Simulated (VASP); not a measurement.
# Tl (I4/mmm) in VASP: further runs

The runs below take Tl through single point, relaxation of cell and atoms, with PBE.

Everything below comes from runs of VASP 6.6.1. Logs are shortened: lines on timing, memory, paths and dates and some standing lists are left out, and cuts for length are marked.

## 1. The cell of the first run

The structure is tetragonal, space group I4/mmm (No. 139). The conventional cell has a = 3.145 Å, b = 3.145 Å, c = 2.940 Å, α = 90.00°, β = 90.00°, γ = 90.00°. Within 3.5 Å of Tl (site symmetry 4/mmm) lie 14 Tl at 2.67 to 3.14 Å.

## 2. Single point, PBE

INCAR

```
  PREC = Accurate
  ENCUT = 520
  EDIFF = 1E-6
  ISMEAR = 0
  SIGMA = 0.1
  LREAL = F
  LASPH = T
  NELM = 100
  ALGO = Fast
  ISIF = 2
  LWAVE = F
  LCHARG = F
  GGA = PE
  NBANDS = 12
```

KPOINTS

```
Automatic mesh
0
Gamma
  8 8 8
```

POSCAR

```
Tl
1.0
   -1.5724894136      1.5724894136      1.4702072501
    1.5724894136     -1.5724894136      1.4702072501
    1.5724894136      1.5724894136     -1.4702072501
Tl
1
Direct
    0.0000000000      0.0000000000      0.0000000000
```

Potentials or basis: VASP PAW PBE potentials, release 64 (Tl_d).

Launch:

```
$ cat potpaw_PBE.64/Tl_d/POTCAR > POTCAR
$ mpirun -np 1 vasp_std > vasp.out
```

OUTCAR:

```text
PREC = Accurate
   ENCUT = 520
   EDIFF = 1E-6
   ISMEAR = 0
   LREAL = F
   LASPH = T
   NELM = 100
   ISIF = 2
   GGA = PE

 ion  position               nearest neighbor table
   1  0.000  0.000  0.000-

  LATTYP: Found a body centered tetragonal cell.
 ALAT       =     3.1449788272
 C/A-ratio  =     0.9349552610

  Lattice vectors:

 A1 = (  -1.5724894136,   1.5724894136,   1.4702072501)
 A2 = (   1.5724894136,  -1.5724894136,   1.4702072501)
 A3 = (   1.5724894136,   1.5724894136,  -1.4702072501)

Analysis of symmetry for initial positions (statically):
=====================================================================
 Subroutine PRICEL returns:
 Original cell was already a primitive cell.

 Routine SETGRP: Setting up the symmetry group for a
 body centered tetragonal supercell.

 Subroutine GETGRP returns: Found 16 space group operations
 (whereof 16 operations were pure point group operations)
 out of a pool of 16 trial point group operations.

The static configuration has the point symmetry D_4h.

Analysis of symmetry for dynamics (positions and initial velocities):
=====================================================================
 Subroutine PRICEL returns:
 Original cell was already a primitive cell.

 Routine SETGRP: Setting up the symmetry group for a
 body centered tetragonal supercell.

 Subroutine GETGRP returns: Found 16 space group operations
 (whereof 16 operations were pure point group operations)
 out of a pool of 16 trial point group operations.

The dynamic configuration has the point symmetry D_4h.

 Subroutine INISYM returns: Found 16 space group operations
 (whereof 16 operations are pure point group operations),
 and found     1 'primitive' translations

----------------------------------------------------------------------------------------

                                     Primitive cell

  volume of cell :      14.5417

  direct lattice vectors                    reciprocal lattice vectors
    -1.572489414  1.572489414  1.470207250     0.000000000  0.317967164  0.340088107
     1.572489414 -1.572489414  1.470207250     0.317967164  0.000000000  0.340088107
     1.572489414  1.572489414 -1.470207250     0.317967164  0.317967164  0.000000000

  length of vectors
     2.665887333  2.665887333  2.665887333     0.465578176  0.465578176  0.449673476

  position of ions in fractional coordinates (direct lattice)
     0.000000000  0.000000000  0.000000000

  ion indices of the primitive-cell ions
   primitive index   ion index
                 1           1

----------------------------------------------------------------------------------------

 KPOINTS: Automatic mesh

Automatic generation of k-mesh.
 Grid dimensions read from file:
 generate k-points for:    8    8    8

 Generating k-lattice:

  Cartesian coordinates                     Fractional coordinates (reciprocal lattice)
     0.000000000  0.039745896  0.042511013     0.125000000  0.000000000  0.000000000
     0.039745896  0.000000000  0.042511013     0.000000000  0.125000000  0.000000000
     0.039745896  0.039745896  0.000000000     0.000000000  0.000000000  0.125000000

  Length of vectors
     0.058197272  0.058197272  0.056209185

  Shift w.r.t. Gamma in fractional coordinates (k-lattice)
     0.000000000  0.000000000  0.000000000

 Subroutine IBZKPT returns following result:
 ===========================================

 Found     59 irreducible k-points:

 Following reciprocal coordinates:
            Coordinates               Weight
  0.000000  0.000000  0.000000      1.000000
  0.125000 -0.000000  0.000000      8.000000
  0.250000 -0.000000  0.000000      8.000000
  0.375000 -0.000000  0.000000      8.000000
  0.500000 -0.000000  0.000000      4.000000
  0.125000  0.125000  0.000000      8.000000
[... 16 lines left out ...]
  0.250000  0.125000  0.125000     16.000000
  0.375000  0.125000  0.125000      8.000000
 [... further k-points ...]
   k-points           NKPTS =     59   k-points in BZ     NKDIM =     59   number of bands    NBANDS=     12
   number of dos      NEDOS =    301   number of ions     NIONS =      1
   total plane-waves  NPLWV =   8000
   dimension x,y,z NGX =    20 NGY =   20 NGZ =   20
   dimension x,y,z NGXF=    40 NGYF=   40 NGZF=   40
   ions per type =               1
   NGX,Y,Z   is equivalent  to a cutoff of  12.47, 12.47, 12.47 a.u.
   NGXF,Y,Z  is equivalent  to a cutoff of  24.94, 24.94, 24.94 a.u.
 SYSTEM =  unknown system
   PREC   = accura    normal or accurate (medium, high low for compatibility)
   ISTART =      0    job   : 0-new  1-cont  2-samecut
   ICHARG =      2    charge: 1-file 2-atom 10-const
   ISPIN  =      1    spin polarized calculation?
   LNONCOLLINEAR =      F non collinear calculations
   LSORBIT =      F    spin-orbit coupling
   LASPH  =      T    aspherical Exc in radial PAW
   ENCUT  =  520.0 eV  38.22 Ry    6.18 a.u.   4.96  4.96  4.96*2*pi/ulx,y,z
   NELM   =    100;   NELMIN=  2; NELMDL= -5     # of ELM steps
   EDIFF  = 0.1E-05   stopping-criterion for ELM
   LREAL  =      F    real-space projection
   EDIFFG = 0.1E-04   stopping-criterion for IOM
   NSW    =      0    number of steps for IOM
   IBRION =     -1    ionic relax: 0-MD 1-quasi-New 2-CG
   NFREE  =      0    steps in history (QN), initial steepest desc. (CG)
   ISIF   =      2    stress and relaxation
   ISYM   =      2    0-nonsym 1-usesym 2-fastsym
   POTIM  = 0.5000    time-step for ionic-motion
   TEBEG  =    0.0;   TEEND  =   0.0 temperature during run
   PSTRESS=    0.0 pullay stress
   NELECT =      13.0000    total number of electrons
   NUPDOWN=      -1.0000    fix difference up-down
   EMIN   =  10.00;   EMAX   =-10.00  energy-range for DOS
   EFERMI =   0.00;   METHOD = LEGACY
   ISMEAR =     0;   SIGMA  =   0.10  broadening in eV -4-tet -1-fermi 0-gaus
   EFERMI_NEDOS =   21; number of points for ismear=-14 and -15
   IALGO  =     68    algorithm
   IMIX   =      4    mixing-type and parameters
     AMIX     =   0.40;   BMIX     =  1.00
     AMIX_MAG =   1.60;   BMIX_MAG =  1.00
  volume/ion in A,a.u.               =      14.54        98.13
  Fermi-wavevector in a.u.,A,eV,Ry     =   1.577071  2.980232 33.839775  2.487153
  Thomas-Fermi vector in A             =   2.677809
   LORBIT       =      0    0 simple, 1 ext, 2 COOP (PROOUT), +10 PAW based schemes
   GGA     = PE    functional components
   LHFCALC =     F    Hartree Fock is set to
   AEXX    =    0.0000 exact exchange contribution
   IVDW    =     0    specifies the selected vdW correction
   LEPSILON=     F    determine dielectric tensor
   LRPA    =     F    only Hartree local field effects (RPA)
 non-spin polarized calculation
 RMM-DIIS sequential band-by-band and
 Gauss-broadening in eV      SIGMA  =   0.10
  energy-cutoff  :      520.00
  volume of cell :       14.54
 maximum number of plane-waves:       402
   NGX =  9   NGY =  9   NGZ =  9

 number of electron      13.0000002 magnetization

 Free energy of the ion-electron system (eV)
  ---------------------------------------------------
  ext. energy  EPLUGINS =         0.00000000
  ---------------------------------------------------
  free energy    TOTEN  =         1.74496705 eV

  energy without entropy =        1.74838340  energy(sigma->0) =        1.74667523

 E-fermi :  17.8134     XC(G=0): -14.0346

 val. band max:       17.7849308303   @ k =  -0.3750   0.5000   0.3750
 cond. band min:      17.8327049301   @ k =   0.5000   0.2500   0.1250
 fundamental gap:      0.0477740998
 Fermi energy:        17.8134074972

 k-point     1 :       0.0000    0.0000    0.0000
  band No.  band energies     occupation
      1       0.1834      2.00000
      2       2.5992      2.00000
      3       3.0112      2.00000
      4       3.0112      2.00000
      5       4.3765      2.00000
      6       4.8652      2.00000
      7      29.1135      0.00000
      8      29.1135      0.00000
      9      30.5704      0.00000
     10      37.0056      0.00000
     11      37.0056      0.00000
     12      38.7037      0.00000

 k-point     2 :       0.1250   -0.0000    0.0000
  band No.  band energies     occupation
      1       0.8013      2.00000
      2       2.5952      2.00000
      3       3.0468      2.00000
      4       3.2433      2.00000
      5       4.4052      2.00000
      6       4.7377      2.00000
      7      29.0157      0.00000
      8      29.7276      0.00000
      9      29.8191      0.00000
     10      33.9704      0.00000
     11      34.9359      0.00000
     12      35.1777      0.00000

 k-point     3 :       0.2500   -0.0000    0.0000
  band No.  band energies     occupation
      1       1.6772      2.00000
      2       2.2686      2.00000
      3       3.9716      2.00000
      4       4.2343      2.00000
      5       4.4965      2.00000
      6       4.6692      2.00000
      7      24.4899      0.00000
      8      27.6038      0.00000
      9      30.5983      0.00000
     10      31.8724      0.00000
     11      32.7929      0.00000
     12      35.5864      0.00000

 k-point     4 :       0.3750   -0.0000    0.0000
  band No.  band energies     occupation
      1       1.4281      2.00000
      2       1.9234      2.00000
      3       4.5284      2.00000
      4       4.8943      2.00000
      5       5.4524      2.00000
      6       7.2055      2.00000
      7      18.2432      0.00000
      8      25.5021      0.00000
      9      27.2152      0.00000
     10      33.4668      0.00000
     11      33.6993      0.00000
     12      37.4988      0.00000

 k-point     5 :       0.5000   -0.0000    0.0000
  band No.  band energies     occupation
      1       1.2320      2.00000
      2       1.7845      2.00000
      3       4.5450      2.00000
      4       5.0276      2.00000
      5       6.0375      2.00000
      6      10.6775      2.00000
      7      13.7541      2.00000
      8      24.7022      0.00000
      9      25.8161      0.00000
     10      33.9980      0.00000
     11      34.5517      0.00000
     12      36.6738      0.00000
[... 228 lines left out ...]
      1       1.2162      2.00000
      2       2.2236      2.00000
      3       4.1978      2.00000
      4       4.6533      2.00000
      5       5.9668      2.00000
      6      10.2558      2.00000
      7      12.9856      2.00000
      8      25.7741      0.00000
      9      27.5414      0.00000
     10      35.2919      0.00000
     11      35.7637      0.00000
     12      36.2719      0.00000

 k-point    22 :       0.1250    0.1250    0.1250
  band No.  band energies     occupation
      1       2.2834      2.00000
      2       2.4958      2.00000
      3       2.6380      2.00000
      4       4.5350      2.00000
      5       4.6380      2.00000
      6       6.3742      2.00000
      7      23.3407      0.00000
      8      25.1826      0.00000
      9      25.4974      0.00000
     10      32.4392      0.00000
     11      39.2248      0.00000
     12      39.6653      0.00000

 k-point    23 :       0.2500    0.1250    0.1250
  band No.  band energies     occupation
      1       2.0212      2.00000
      2       2.1285      2.00000
      3       3.8431      2.00000
      4       4.6251      2.00000
      5       4.8765      2.00000
      6       9.4905      2.00000
      7      18.4257      0.00000
      8      22.5402      0.00000
      9      23.4757      0.00000
     10      34.3760      0.00000
     11      38.2699      0.00000
     12      38.9173      0.00000

 k-point    24 :       0.3750    0.1250    0.1250
  band No.  band energies     occupation
      1       1.9012      2.00000
      2       1.9766      2.00000
      3       4.4766      2.00000
      4       4.6350      2.00000
      5       5.0069      2.00000
      6      13.3451      2.00000
      7      13.7431      2.00000
      8      21.6286      0.00000
      9      22.7511      0.00000
     10      35.1977      0.00000
     11      38.1755      0.00000
     12      38.2115      0.00000

 [... further k-points ...]

------------------------ aborting loop because EDIFF is reached ----------------------------------------

  FORCE on cell =-STRESS in cart. coord.  units (eV):
  Direction    XX          YY          ZZ          XY          YZ          ZX
  --------------------------------------------------------------------------------------
  -------------------------------------------------------------------------------------
  Total       15.2849333     15.2849333     15.2976317      0.0000000     -0.0000000      0.0000000
  in kB     1684.0699127   1684.0699127   1685.4690033      0.0000000     -0.0000000      0.0000000
  external PRESSURE =    1684.5362762 kB  Pullay stress =       0.0000000 kB

 VOLUME and BASIS-vectors are now :
 -----------------------------------------------------------------------------
  energy-cutoff  :      520.00
  volume of cell :       14.54
      direct lattice vectors                 reciprocal lattice vectors
    -1.572489414  1.572489414  1.470207250     0.000000000  0.317967164  0.340088107
     1.572489414 -1.572489414  1.470207250     0.317967164  0.000000000  0.340088107
     1.572489414  1.572489414 -1.470207250     0.317967164  0.317967164  0.000000000

 POSITION                                       TOTAL-FORCE (eV/Angst)
 -----------------------------------------------------------------------------------
      0.00000      0.00000      0.00000         0.000000      0.000000     -0.000000
 -----------------------------------------------------------------------------------
    total drift:                                0.000000     -0.000000      0.000000

  FREE ENERGIE OF THE ION-ELECTRON SYSTEM (eV)
  ---------------------------------------------------
  free  energy   TOTEN  =         1.7449670506 eV

  energy  without entropy=        1.7483834021  energy(sigma->0) =        1.74667523
```

Run time: 7.3 s. Hardware: 1 thread of Intel Xeon Platinum 8488C (Sapphire Rapids), shared host; peak memory 0.13 GiB.

Results:

* Free energy: 1.7450 eV
* Pressure: 168.5 GPa

Stress tensor (GPa, compression positive):
```
168.41   0.00   0.00
  0.00 168.41   0.00
  0.00   0.00 168.55
```

Caveat: the k points lie up to 0.37 Å⁻¹ apart; spin-orbit coupling is left out, which moves the levels of the heavy elements.

## 3. Single point, PBE

This run uses another cell than the first one, of 31.07 Å³/atom, 2.137 times its volume.

INCAR

```
SYSTEM = Tl
PREC     = Accurate       ! precision mode
ENCUT    = 520            ! plane-wave cutoff, eV
EDIFF    = 1E-6           ! SCF threshold, eV
ISMEAR   = 0              ! smearing method
SIGMA    = 0.1            ! smearing width, eV
LREAL    = .FALSE.        ! projectors in reciprocal space
LASPH    = .TRUE.         ! aspherical terms in the spheres
NELM     = 80             ! most SCF steps
ALGO     = Normal         ! electronic algorithm
ISIF     = 2              ! what is computed and relaxed
LWAVE    = .FALSE.        ! write WAVECAR
LCHARG   = .FALSE.        ! write CHGCAR
GGA      = PE             ! functional
NBANDS   = 12             ! bands
```

KPOINTS

```
regular mesh
0
G
  10 10 10
  0 0 0
```

POSCAR

```
Tl
1.0
   -2.0036635363      2.0036635363      1.9346952254
    2.0036635363     -2.0036635363      1.9346952254
    2.0036635363      2.0036635363     -1.9346952254
Tl
1
Direct
    0.0000000000      0.0000000000      0.0000000000
```

Potentials or basis: VASP PAW PBE potentials, release 64 (Tl_d).

Launch:

```
$ cat potpaw_PBE.64/Tl_d/POTCAR > POTCAR
$ mpirun -np 1 vasp_std > vasp.out
```

OUTCAR:

```text
SYSTEM = Tl
   PREC = Accurate
   ENCUT = 520
   EDIFF = 1E-6
   ISMEAR = 0
   LREAL = .FALSE.
   LASPH = .TRUE.
   NELM = 80
   ISIF = 2
   GGA = PE

 ion  position               nearest neighbor table
   1  0.000  0.000  0.000-

  LATTYP: Found a body centered tetragonal cell.
 ALAT       =     4.0073270726
 C/A-ratio  =     0.9655788960

  Lattice vectors:

 A1 = (  -2.0036635363,   2.0036635363,   1.9346952254)
 A2 = (   2.0036635363,  -2.0036635363,   1.9346952254)
 A3 = (   2.0036635363,   2.0036635363,  -1.9346952254)
[... 540 lines left out ...]

 [... further k-points ...]

------------------------ aborting loop because EDIFF is reached ----------------------------------------

  FORCE on cell =-STRESS in cart. coord.  units (eV):
  Direction    XX          YY          ZZ          XY          YZ          ZX
  --------------------------------------------------------------------------------------
  -------------------------------------------------------------------------------------
  Total       -0.0030445     -0.0030445      0.0692542      0.0000000      0.0000000      0.0000000
  in kB       -0.1570033     -0.1570033      3.5713692      0.0000000      0.0000000      0.0000000
  external PRESSURE =       1.0857875 kB  Pullay stress =       0.0000000 kB

 VOLUME and BASIS-vectors are now :
 -----------------------------------------------------------------------------
  energy-cutoff  :      520.00
  volume of cell :       31.07
      direct lattice vectors                 reciprocal lattice vectors
    -2.003663536  2.003663536  1.934695225     0.000000000  0.249542895  0.258438639
     2.003663536 -2.003663536  1.934695225     0.249542895  0.000000000  0.258438639
     2.003663536  2.003663536 -1.934695225     0.249542895  0.249542895  0.000000000

 POSITION                                       TOTAL-FORCE (eV/Angst)
 -----------------------------------------------------------------------------------
      0.00000      0.00000      0.00000        -0.000000      0.000000      0.000000
 -----------------------------------------------------------------------------------
    total drift:                               -0.000000     -0.000000     -0.000000

  FREE ENERGIE OF THE ION-ELECTRON SYSTEM (eV)
  ---------------------------------------------------
  free  energy   TOTEN  =        -2.2292614355 eV

  energy  without entropy=       -2.2281499578  energy(sigma->0) =       -2.22870570
```

stdout:

```text
POSCAR found type information on POSCAR Tl
 POSCAR found :  1 types and       1 ions
 scaLAPACK will be used
 LDA part: xc-table for (Slater+PW92), standard interpolation
 POSCAR, INCAR and KPOINTS ok, starting setup
 FFT: planning ... GRIDC
 FFT: planning ... GRID_SOFT
 FFT: planning ... GRID
 WAVECAR not read
 entering main loop
```

Wall time 22 s (1 thread of Intel Xeon Platinum 8488C (Sapphire Rapids), shared host); peak memory 0.18 GiB.

Results:

- Free energy: -2.2293 eV
- Pressure: 0.1 GPa

Caveat: spin-orbit coupling is left out, which moves the levels of the heavy elements.

[end of part 1 of 2]
